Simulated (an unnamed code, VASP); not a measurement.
This is a calculation of Hf for the unnamed code.

Contents of input:

```
crystal:
  lattice:
    - [0.0, 2.22, 2.22]
    - [2.22, 0.0, 2.22]
    - [2.22, 2.22, 0.0]
  atoms:
    - { symbol: Hf, position: [0.0, 0.0, 0.0] }
hamiltonian:
  xc:
    exchange: hjs_pbesol
    correlation: pbesol
    exx: { coeff: 0.25, omega: 0.207 }
  pseudopotentials: { kind: paw }
kpoints:
  mp_grid: { grid: [5, 5, 5] }
scf:
  occupations: { method: fermi_dirac, width: 0.05 }
output:
  forces: true
  stress: true
  eigenvalues: true
relax:
  f_tol: 0.01
  max_steps: 40
  cell: { stress_tol: 0.05 }
```

Task: Translate it to VASP 6.6.1. Potentials there: VASP PAW PBE potentials, release 64 (Hf_pv).

Result: As run (the cutoff follows the program's own potentials):

The input POSCAR:

```
Hf
1.0
    0.0000000000      2.2200000000      2.2200000000
    2.2200000000      0.0000000000      2.2200000000
    2.2200000000      2.2200000000      0.0000000000
Hf
1
Direct
    0.0000000000      0.0000000000      0.0000000000
```

INCAR.step1

```
PREC = Accurate
ENCUT = 600
EDIFF = 1E-5
ISMEAR = -1
SIGMA = 0.05
LREAL = F
LASPH = T
NELM = 80
ALGO = Normal
LWAVE = T
LCHARG = F
GGA = PE
NBANDS = 11
```

Contents of INCAR.step2:

```
PREC = Accurate
ENCUT = 600
EDIFF = 1E-6
ISMEAR = -1
SIGMA = 0.05
LREAL = F
LASPH = T
NELM = 80
ALGO = Normal
ISIF = 3
LWAVE = F
LCHARG = F
GGA = PS
LHFCALC = T
AEXX = 0.25
HFSCREEN = 0.207
PRECFOCK = Normal
IBRION = 2
NSW = 60
EDIFFG = -0.01
ISTART = 1
```

The input KPOINTS:

```
Automatic mesh
0
Gamma
  5 5 5
```

Potentials or basis: VASP PAW PBE potentials, release 64 (Hf_pv).

The run is started by

```sh
$ cat potpaw_PBE.64/Hf_pv/POTCAR > POTCAR
$ cp INCAR.step1 INCAR
$ mpirun -np 1 vasp_std > vasp.out
$ cp INCAR.step2 INCAR
$ mpirun -np 1 vasp_std > vasp.out
```

Both were run:

|  | VASP | unnamed code | unnamed code less VASP |
| --- | --- | --- | --- |
| gap on the k mesh at the Fermi level, each at its own relaxed structure (eV) | none | none | - |
| relaxed volume (Å³/atom) | 21.66 | 22.05 | +0.387 |
| relaxed length of the cell vector where the two differ most in proportion (Å) | 3.129 | 3.147 | +0.0185 |

VASP's potentials were made for PBE, not for PBEsol-based screened hybrid. A gap of «none» marks a metal or a gap that the smearing closes. VASP's potentials hold 10 valence electrons a cell and the unnamed code's 26, so a difference there can come from the potentials and not from the codes.

The k mesh is coarse, so the values compare programs but aren't converged. Neither program's run includes spin-orbit coupling. Noted on the unnamed code's run: the plane-wave basis is chosen anew once the cell has moved, so the energies of steps on either side of that aren't comparable.

Run times:

- unnamed code: 23 s of wall time on 1 NVIDIA H100 GPU, with 2 threads of an AMD EPYC 7R13 (Zen 3).

Each time is that of a single run on a host shared with other jobs, which can slow it. The unnamed code's time covers its whole relaxation, of 4 steps. The unnamed code was a development build.
